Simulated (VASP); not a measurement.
# WSe2 in VASP: single point with PBEsol+D3(BJ)

Aim: the single point of WSe2 with PBEsol+D3(BJ).

Program: VASP 6.6.1. These are calculated values, not measurements. Logs are shortened: lines on timing, memory, paths and dates and some standing lists are left out, and cuts for length are marked.

## (1) The cell of the first run

The cell holds a slab with vacuum, 3 atoms: a = 3.210 Å, b = 3.210 Å, c = 21.560 Å, α = 90.00°, β = 90.00°, γ = 120.00°.

## (2) Single point, PBEsol+D3(BJ)

INCAR reads:

```
SYSTEM = WSe2
PREC     = Accurate       ! precision mode
ENCUT    = 400            ! plane-wave cutoff, eV
EDIFF    = 1E-6           ! SCF threshold, eV
ISMEAR   = 0              ! smearing method
SIGMA    = 0.04           ! smearing width, eV
LREAL    = .FALSE.        ! projectors in reciprocal space
LASPH    = .TRUE.         ! aspherical terms in the spheres
NELM     = 120            ! most SCF steps
ALGO     = Normal         ! electronic algorithm
ISIF     = 2              ! what is computed and relaxed
LWAVE    = .FALSE.        ! write WAVECAR
LCHARG   = .TRUE.         ! write CHGCAR
LDIPOL   = .TRUE.       
IDIPOL   = 3            
DIPOL    = 0.5 0.5 0.421
GGA      = PS             ! functional
IVDW     = 12             ! dispersion correction
LELF     = .TRUE.         ! ELF
LVHAR    = .TRUE.       
LVACPOTAV= .TRUE.       
NBANDS   = 20             ! bands
GGA_COMPAT= .FALSE.      
NELMDL   = -8
```

KPOINTS reads:

```
regular mesh
0
G
  12 12 1
  0 0 0
```

POSCAR reads:

```
WSe2
1.0
    3.2095680750      0.0000000000      0.0000000000
   -1.6047840375      2.7795674882      0.0000000000
    0.0000000000      0.0000000000     21.5600000000
Se W
2 1
Direct
    0.6666666667      0.3333333333      0.3422323900
    0.6666666667      0.3333333333      0.4992430476
    0.3333333333      0.6666666667      0.4207194137
```

Potentials or basis: VASP PAW PBE potentials, release 64 (Se, W_sv).

Started as:

```
cat potpaw_PBE.64/Se/POTCAR potpaw_PBE.64/W_sv/POTCAR > POTCAR
mpirun -np 1 vasp_std > vasp.out
```

OUTCAR:

```text
SYSTEM = WSe2
   PREC = Accurate
   ENCUT = 400
   EDIFF = 1E-6
   ISMEAR = 0
   LREAL = .FALSE.
   LASPH = .TRUE.
   NELM = 120
   ISIF = 2
   GGA = PS
   IVDW = 12
   NELMDL = -8
 IVDW          = 12

 ion  position               nearest neighbor table
   1  0.667  0.333  0.342-   3 2.51   3 2.51   3 2.51
   2  0.667  0.333  0.499-   3 2.51   3 2.51   3 2.51
   3  0.333  0.667  0.421-   1 2.51   1 2.51   1 2.51   2 2.51   2 2.51   2 2.51

  LATTYP: Found a hexagonal cell.
 ALAT       =     3.2095680750
 C/A-ratio  =     6.7174147724

  Lattice vectors:

 A1 = (   3.2095680750,   0.0000000000,   0.0000000000)
 A2 = (  -1.6047840375,   2.7795674882,   0.0000000000)
 A3 = (   0.0000000000,   0.0000000000,  21.5600000000)

Analysis of symmetry for initial positions (statically):
=====================================================================
 Subroutine PRICEL returns:
 Original cell was already a primitive cell.

 Routine SETGRP: Setting up the symmetry group for a
 hexagonal supercell.

 Subroutine GETGRP returns: Found  6 space group operations
 (whereof  6 operations were pure point group operations)
 out of a pool of 24 trial point group operations.

The static configuration has the point symmetry C_3v.

Analysis of symmetry for dynamics (positions and initial velocities):
=====================================================================
 Subroutine PRICEL returns:
 Original cell was already a primitive cell.

 Routine SETGRP: Setting up the symmetry group for a
 hexagonal supercell.

 Subroutine GETGRP returns: Found  6 space group operations
 (whereof  6 operations were pure point group operations)
 out of a pool of 24 trial point group operations.

The dynamic configuration has the point symmetry C_3v.

 Subroutine INISYM returns: Found  6 space group operations
 (whereof  6 operations are pure point group operations),
 and found     1 'primitive' translations

----------------------------------------------------------------------------------------

                                     Primitive cell

  volume of cell :     192.3413

  direct lattice vectors                    reciprocal lattice vectors
     3.209568075  0.000000000  0.000000000     0.311568403  0.179884101  0.000000000
    -1.604784037  2.779567488  0.000000000     0.000000000  0.359768203  0.000000000
     0.000000000  0.000000000 21.560000000     0.000000000  0.000000000  0.046382189

  length of vectors
     3.209568075  3.209568075 21.560000000     0.359768203  0.359768203  0.046382189

  position of ions in fractional coordinates (direct lattice)
     0.666666667  0.333333333  0.342232390
     0.666666667  0.333333333  0.499243048
     0.333333333  0.666666667  0.420719414

  ion indices of the primitive-cell ions
   primitive index   ion index
                 1           1
                 2           2
                 3           3

----------------------------------------------------------------------------------------

 KPOINTS: regular mesh

Automatic generation of k-mesh.
 Grid dimensions read from file:
 generate k-points for:   12   12    1

 Generating k-lattice:

  Cartesian coordinates                     Fractional coordinates (reciprocal lattice)
     0.025964034  0.014990342  0.000000000     0.083333333  0.000000000  0.000000000
     0.000000000  0.029980684  0.000000000     0.000000000  0.083333333  0.000000000
     0.000000000  0.000000000  0.046382189     0.000000000  0.000000000  1.000000000

  Length of vectors
     0.029980684  0.029980684  0.046382189

  Shift w.r.t. Gamma in fractional coordinates (k-lattice)
     0.000000000  0.000000000  0.000000000

 Subroutine IBZKPT returns following result:
 ===========================================

 Found     19 irreducible k-points:

 Following reciprocal coordinates:
            Coordinates               Weight
  0.000000  0.000000  0.000000      1.000000
  0.083333  0.000000  0.000000      6.000000
  0.166667 -0.000000  0.000000      6.000000
  0.250000 -0.000000  0.000000      6.000000
  0.333333 -0.000000  0.000000      6.000000
  0.416667 -0.000000  0.000000      6.000000
[... 11 lines left out ...]
  0.333333  0.250000  0.000000     12.000000
  0.333333  0.333333  0.000000      2.000000
   k-points           NKPTS =     19   k-points in BZ     NKDIM =     19   number of bands    NBANDS=     20
   number of dos      NEDOS =    301   number of ions     NIONS =      3
   total plane-waves  NPLWV =  82944
   dimension x,y,z NGX =    24 NGY =   24 NGZ =  144
   dimension x,y,z NGXF=    48 NGYF=   48 NGZF=  288
   ions per type =               2   1
   NGX,Y,Z   is equivalent  to a cutoff of  12.43, 12.43, 11.10 a.u.
   NGXF,Y,Z  is equivalent  to a cutoff of  24.86, 24.86, 22.21 a.u.
 SYSTEM =  WSe2
   PREC   = accura    normal or accurate (medium, high low for compatibility)
   ISTART =      0    job   : 0-new  1-cont  2-samecut
   ICHARG =      2    charge: 1-file 2-atom 10-const
   ISPIN  =      1    spin polarized calculation?
   LNONCOLLINEAR =      F non collinear calculations
   LSORBIT =      F    spin-orbit coupling
   LASPH  =      T    aspherical Exc in radial PAW
   ENCUT  =  400.0 eV  29.40 Ry    5.42 a.u.   5.23  5.23 35.16*2*pi/ulx,y,z
   NELM   =    120;   NELMIN=  2; NELMDL= -8     # of ELM steps
   EDIFF  = 0.1E-05   stopping-criterion for ELM
   LREAL  =      F    real-space projection
   EDIFFG = 0.1E-04   stopping-criterion for IOM
   NSW    =      0    number of steps for IOM
   IBRION =     -1    ionic relax: 0-MD 1-quasi-New 2-CG
   NFREE  =      0    steps in history (QN), initial steepest desc. (CG)
   ISIF   =      2    stress and relaxation
   ISYM   =      2    0-nonsym 1-usesym 2-fastsym
   POTIM  = 0.5000    time-step for ionic-motion
   TEBEG  =    0.0;   TEEND  =   0.0 temperature during run
   PSTRESS=    0.0 pullay stress
   NELECT =      26.0000    total number of electrons
   NUPDOWN=      -1.0000    fix difference up-down
   EMIN   =  10.00;   EMAX   =-10.00  energy-range for DOS
   EFERMI =   0.00;   METHOD = LEGACY
   ISMEAR =     0;   SIGMA  =   0.04  broadening in eV -4-tet -1-fermi 0-gaus
   EFERMI_NEDOS =   21; number of points for ismear=-14 and -15
   IALGO  =     38    algorithm
   IMIX   =      4    mixing-type and parameters
     AMIX     =   0.40;   BMIX     =  1.00
     AMIX_MAG =   1.60;   BMIX_MAG =  1.00
  volume/ion in A,a.u.               =      64.11       432.66
  Fermi-wavevector in a.u.,A,eV,Ry     =   0.840185  1.587720  9.604507  0.705911
  Thomas-Fermi vector in A             =   1.954526
   LORBIT       =      0    0 simple, 1 ext, 2 COOP (PROOUT), +10 PAW based schemes
   GGA     = PS    functional components
   LHFCALC =     F    Hartree Fock is set to
   AEXX    =    0.0000 exact exchange contribution
   IVDW    =    12    specifies the selected vdW correction
   LEPSILON=     F    determine dielectric tensor
   LRPA    =     F    only Hartree local field effects (RPA)
 non-spin polarized calculation
 Gauss-broadening in eV      SIGMA  =   0.04
  energy-cutoff  :      400.00
  volume of cell :      192.34
 maximum number of plane-waves:      3521
 NGX is ok and might be reduce to    24
   NGX = 11   NGY = 11   NGZ = 71

 dipolmoment           0.000000      0.000000      0.000004 electrons x Angstroem

 number of electron      26.0000001 magnetization

 dipolmoment           0.000000      0.000000     -0.000038 electrons x Angstroem

 Free energy of the ion-electron system (eV)
  ---------------------------------------------------
  ext. energy  EPLUGINS =         0.00000000
  ---------------------------------------------------
  free energy    TOTEN  =       -23.19891695 eV

  energy without entropy =      -23.19891695  energy(sigma->0) =      -23.19891695

 E-fermi :  -1.4208     XC(G=0):  -3.8484

 val. band max:       -1.6310708693   @ k =   0.3333   0.3333   0.0000
 cond. band min:      -0.0364176914   @ k =   0.1667   0.1667   0.0000
 fundamental gap:      1.5946531779
 Fermi energy:        -1.4207700565

 k-point     1 :       0.0000    0.0000    0.0000
  band No.  band energies     occupation
      1     -75.5008      2.00000
      2     -39.8140      2.00000
      3     -39.5963      2.00000
      4     -39.5963      2.00000
      5     -16.7266      2.00000
      6     -15.4399      2.00000
[... 12 lines left out ...]
     19       3.1551      0.00000
     20       3.5825      0.00000

 k-point     2 :       0.0833    0.0000    0.0000
  band No.  band energies     occupation
      1     -75.4998      2.00000
      2     -39.8100      2.00000
      3     -39.6171      2.00000
      4     -39.6011      2.00000
      5     -16.6101      2.00000
      6     -15.3790      2.00000
[... 12 lines left out ...]
     19       3.3031      0.00000
     20       3.8060      0.00000

 k-point     3 :       0.1667   -0.0000    0.0000
  band No.  band energies     occupation
      1     -75.4971      2.00000
      2     -39.7991      2.00000
      3     -39.6737      2.00000
      4     -39.6143      2.00000
      5     -16.2748      2.00000
      6     -15.2039      2.00000
[... 12 lines left out ...]
     19       3.7197      0.00000
     20       4.2443      0.00000

 k-point     4 :       0.2500   -0.0000    0.0000
  band No.  band energies     occupation
      1     -75.4933      2.00000
      2     -39.7841      2.00000
      3     -39.7501      2.00000
      4     -39.6323      2.00000
      5     -15.7662      2.00000
      6     -14.9407      2.00000
[... 12 lines left out ...]
     19       4.3593      0.00000
     20       4.8371      0.00000

 k-point     5 :       0.3333   -0.0000    0.0000
  band No.  band energies     occupation
      1     -75.4896      2.00000
      2     -39.8255      2.00000
      3     -39.7690      2.00000
      4     -39.6503      2.00000
      5     -15.1718      2.00000
      6     -14.6414      2.00000
[... 12 lines left out ...]
     19       5.0630      0.00000
     20       5.1495      0.00000

 k-point     6 :       0.4167   -0.0000    0.0000
  band No.  band energies     occupation
      1     -75.4868      2.00000
      2     -39.8801      2.00000
      3     -39.7580      2.00000
      4     -39.6633      2.00000
      5     -14.6487      2.00000
      6     -14.3909      2.00000
[... 12 lines left out ...]
     19       5.3229      0.00000
     20       5.3539      0.00000

 k-point     7 :       0.5000   -0.0000    0.0000
  band No.  band energies     occupation
      1     -75.4858      2.00000
      2     -39.8999      2.00000
      3     -39.7540      2.00000
      4     -39.6681      2.00000
      5     -14.4284      2.00000
      6     -14.2907      2.00000
[... 12 lines left out ...]
     19       5.4563      0.00000
     20       5.5522      0.00000
[... 162 lines left out ...]
 k-point    15 :       0.3333    0.1667    0.0000
  band No.  band energies     occupation
      1     -75.4858      2.00000
      2     -39.8620      2.00000
      3     -39.7540      2.00000
      4     -39.7074      2.00000
      5     -14.4683      2.00000
      6     -14.2854      2.00000
[... 12 lines left out ...]
     19       6.0362      0.00000
     20       6.2752      0.00000

 k-point    16 :       0.4167    0.1667    0.0000
  band No.  band energies     occupation
      1     -75.4850      2.00000
      2     -39.8751      2.00000
      3     -39.7505      2.00000
      4     -39.7157      2.00000
      5     -14.2739      2.00000
      6     -14.1928      2.00000
[... 12 lines left out ...]
     19       6.4937      0.00000
     20       6.7655      0.00000

 k-point    17 :       0.2500    0.2500    0.0000
  band No.  band energies     occupation
      1     -75.4858      2.00000
      2     -39.8439      2.00000
      3     -39.7540      2.00000
      4     -39.7258      2.00000
      5     -14.4812      2.00000
      6     -14.2836      2.00000
[... 12 lines left out ...]
     19       5.9171      0.00000
     20       6.3035      0.00000

 k-point    18 :       0.3333    0.2500    0.0000
  band No.  band energies     occupation
      1     -75.4845      2.00000
      2     -39.8475      2.00000
      3     -39.7565      2.00000
      4     -39.7485      2.00000
      5     -14.1843      2.00000
      6     -14.1335      2.00000
[... 12 lines left out ...]
     19       5.6677      0.00000
     20       6.8745      0.00000

 k-point    19 :       0.3333    0.3333    0.0000
  band No.  band energies     occupation
      1     -75.4840      2.00000
      2     -39.8229      2.00000
      3     -39.7937      2.00000
      4     -39.7465      2.00000
      5     -14.0771      2.00000
      6     -14.0739      2.00000
[... 12 lines left out ...]
     19       5.1017      0.00000
     20       7.0933      0.00000

------------------------ aborting loop because EDIFF is reached ----------------------------------------

 Edisp (eV)   -0.89271

 E8    (eV) :    -0.6221

  FORCE on cell =-STRESS in cart. coord.  units (eV):
  Direction    XX          YY          ZZ          XY          YZ          ZX
  --------------------------------------------------------------------------------------
  -------------------------------------------------------------------------------------
  Total       1.00990     1.00990     0.20361     0.00000    -0.00000     0.00000
  in kB       8.41235     8.41235     1.69601     0.00000    -0.00000     0.00000
  external pressure =        6.17 kB  Pullay stress =        0.00 kB

 VOLUME and BASIS-vectors are now :
 -----------------------------------------------------------------------------
  energy-cutoff  :      400.00
  volume of cell :      192.34
      direct lattice vectors                 reciprocal lattice vectors
     3.209568075  0.000000000  0.000000000     0.311568403  0.179884101  0.000000000
    -1.604784037  2.779567488  0.000000000     0.000000000  0.359768203  0.000000000
     0.000000000  0.000000000 21.560000000     0.000000000  0.000000000  0.046382189

 POSITION                                       TOTAL-FORCE (eV/Angst)
 -----------------------------------------------------------------------------------
      1.60478      0.92652      7.37853         0.000000      0.000000     -0.076654
      1.60478      0.92652     10.76368         0.000000     -0.000000      0.063857
     -0.00000      1.85304      9.07071        -0.000000     -0.000000      0.012798
 -----------------------------------------------------------------------------------
    total drift:                                0.000000     -0.000000      0.000668

  FREE ENERGIE OF THE ION-ELECTRON SYSTEM (eV)
  ---------------------------------------------------
  free  energy   TOTEN  =       -24.0916244318 eV

  energy  without entropy=      -24.0916244318  energy(sigma->0) =      -24.09162443

 vacuum level on the upper side and lower side of the slab         3.446         3.447
```

Run time: 3 min. Hardware: 1 thread of Intel Xeon (Emerald Rapids), shared host; peak memory 0.28 GiB.

What came out:

- Free energy: -24.0916 eV
- Largest force: 0.077 eV/Å
- Band gap on the k mesh: 1.59 eV (least direct gap 1.95 eV)
- Dispersion energy per atom: -0.298 eV

Forces in eV/Å, atoms in the order of the input:
```
Se   0.000  0.000 -0.077
Se   0.000  0.000  0.064
W    0.000  0.000  0.013
```

Caveat: the PAW data sets were made with another functional, which shifts forces and pressure a little; spin-orbit coupling is left out, which moves the levels of the heavy elements.
